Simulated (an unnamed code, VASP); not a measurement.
**One calculation of Na3PtCl, two programs**

The input POSCAR:

```
Na3PtCl
1.0
    4.6790390000      0.0000000000      0.0000000000
    0.0000000000      4.6790390000      0.0000000000
    0.0000000000      0.0000000000      4.6790390000
Pt Cl Na
1 1 3
Direct
    0.0000000000      0.0000000000      0.0000000000
    0.5000000000      0.5000000000      0.5000000000
    0.5000000000      0.0000000000      0.0000000000
    0.0000000000      0.5000000000      0.0000000000
    0.0000000000      0.0000000000      0.5000000000
```

The input INCAR.step1:

```
ALGO = Normal
EDIFF = 1E-5
ENCUT = 550
GGA = PE
GGA_COMPAT = False
ISMEAR = -1
LASPH = True
LCHARG = False
LREAL = False
LWAVE = True
NBANDS = 27
NELM = 120
PREC = Accurate
SIGMA = 0.1
```

The input INCAR.step2:

```
ALGO = Normal
EDIFF = 1E-6
ENCUT = 550
GGA_COMPAT = False
ISIF = 2
ISMEAR = -1
ISTART = 1
LASPH = True
LCHARG = False
LMIXTAU = True
LREAL = False
LWAVE = False
METAGGA = R2SCAN
NBANDS = 27
NELM = 120
PREC = Accurate
SIGMA = 0.1
```

The input KPOINTS:

```
k-points
0
Gamma
  6 6 6
```

Input for the unnamed code:

```yaml
crystal:
  lattice:
    - [4.679039, 0.0, 0.0]
    - [0.0, 4.679039, 0.0]
    - [0.0, 0.0, 4.679039]
  atoms:
    - { symbol: Pt, position: [0.0, 0.0, 0.0] }
    - { symbol: Cl, position: [0.5, 0.5, 0.5] }
    - { symbol: Na, position: [0.5, 0.0, 0.0] }
    - { symbol: Na, position: [0.0, 0.5, 0.0] }
    - { symbol: Na, position: [0.0, 0.0, 0.5] }
  symmetry: { tolerance: 0.0003 }
kpoints:
  mp_grid: { grid: [6, 6, 6], shift: [0, 0, 0] }
  band_path:
    path:
      - [0.0, 0.0, 0.0]
      - [0.0, 0.5, 0.0]
      - [0.5, 0.5, 0.0]
      - [0.0, 0.0, 0.0]
      - [0.5, 0.5, 0.5]
      - [0.0, 0.5, 0.0]
      - [0.5, 0.5, 0.5]
      - [0.5, 0.5, 0.0]
    npoints: 8
magnetization:
  spin_polarized: false
scf:
  occupations: { method: fermi_dirac }
  lower_state_search: "off"
  max_iter: 200
hamiltonian:
  pseudopotentials: { kind: paw }
  xc: r2scan
basis:
  ecutwfc: 500
  fft_grid_basis: typed
output:
  forces: true
  stress: true
  eigenvalues: true
  bader: true
  populations: true
  elf: true
  write_potential: true
  volumetric_format: npy
  dos:
    e_range: [-12, 8]
    de: 0.05
    projected: { site_lists: { Cl: [Cl], Na: [Na], Pt: [Pt] } }
checkpoint:
  read: saved_state
```

Alike in both runs: task single point; functional r2SCAN; k mesh 6 × 6 × 6; no spin polarisation.

|  | VASP | unnamed code |
| --- | --- | --- |
| version | VASP 6.6.1 | unnamed code |
| potentials or method | VASP PAW PBE potentials, release 64 (Pt, Cl, Na_pv) | PAW plane waves |
| plane-wave cutoff (eV) | 550 | 500 |
| occupations | fermi-dirac, width 0.1 eV | fermi-dirac |
| valence electrons in the cell | 38 | 52 |

|  | VASP | unnamed code | unnamed code less VASP |
| --- | --- | --- | --- |
| pressure (GPa) | 17.9 | 17.7 | -0.21 |

VASP's potentials were made for PBE, not for r2SCAN. VASP's potentials hold 38 valence electrons a cell and the unnamed code's 52, so a difference there can come from the potentials and not from the codes.

Neither program's run includes spin-orbit coupling.
